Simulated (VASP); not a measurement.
**TiPdSe2: single point with PBE**

TiPdSe2:

```
Ti Pd Se
1.0
     3.89158    0.00000    0.00000
    -1.94579    3.37021    0.00000
     0.00000    0.00000    6.32966
Ti Pd Se
1 1 2
Cartesian
  0.0000 2.2468 0.1001
  0.0000 0.0000 2.4186
  1.9458 1.1234 1.3919
  0.0000 0.0000 4.9509
```

| Quantity | Value |
| --- | --- |
| Program | VASP 6.6.1 |
| Task | single point |
| Functional | PBE |
| Potentials or basis | VASP PAW PBE potentials, release 64 (Ti_sv, Pd, Se) |
| Cutoff | 500 eV |
| k mesh | 4 × 4 × 2 |
| Occupations | gaussian, width 0.15 eV |
| Spin | collinear spin |
| Starting moments | [1.0, 0.0, 0.0, 0.0] μB |
| Dipole correction | no |
| Further INCAR settings | ALGO = Normal; EDIFF = 1e-06; NBANDS = 29 |

* Pressure: 0.1 GPa
* Largest force: 0.034 eV/Å
* Band gap on the k mesh: 0.11 eV (least direct gap 0.22 eV)
* Net moment: 0.00 μB per cell
* Valence electrons inside the program's atomic spheres: Ti 10.10; Pd 9.51; Se 3.93, 3.84

Forces in eV/Å, atoms in the order of the input:
```
Ti   0.000  0.000 -0.027
Pd   0.000  0.000  0.034
Se   0.000  0.000  0.024
Se   0.000  0.000 -0.031
```

Stress tensor (GPa, compression positive):
```
 0.23  0.00  0.00
 0.00  0.23  0.00
 0.00  0.00 -0.17
```

Levels at points of the mesh, in eV from the valence-band top:
Spin up:
| k point | band 15 | band 16 | band 17 | band 18 | band 19 | band 20 |
| --- | --- | --- | --- | --- | --- | --- |
| (0.00, 0.00, 0.00) | -0.07 | 0.00 | 0.00 | 0.22 | 0.22 | 0.34 |
| (0.50, 0.00, 0.00) | -2.06 | -1.97 | -1.38 | 0.45 | 0.51 | 0.62 |
| (0.00, 0.00, 0.50) | -1.34 | -0.47 | -0.47 | 0.11 | 0.11 | 0.78 |
| (0.50, 0.00, 0.50) | -1.92 | -0.90 | -0.84 | 0.30 | 0.50 | 0.56 |
Spin down:
```csv
k point,band 14,band 15,band 16,band 17,band 18,band 19,band 20,band 21
"(0.00, 0.00, 0.00)",-2.46,-0.07,0.00,0.00,0.22,0.22,0.34,1.93
"(0.50, 0.00, 0.00)",-2.22,-2.06,-1.97,-1.38,0.46,0.51,0.62,2.07
"(0.00, 0.00, 0.50)",-2.03,-1.34,-0.47,-0.47,0.11,0.11,0.78,3.09
"(0.50, 0.00, 0.50)",-2.50,-1.92,-0.90,-0.84,0.30,0.50,0.56,2.11
```

Wall time 72 s on 1 thread of Intel(R) Xeon(R) Processor (Emerald Rapids) (shared host), peak memory 0.22 GiB.

Caveat: the k points lie up to 0.50 Å⁻¹ apart. A k mesh can miss the band edges.
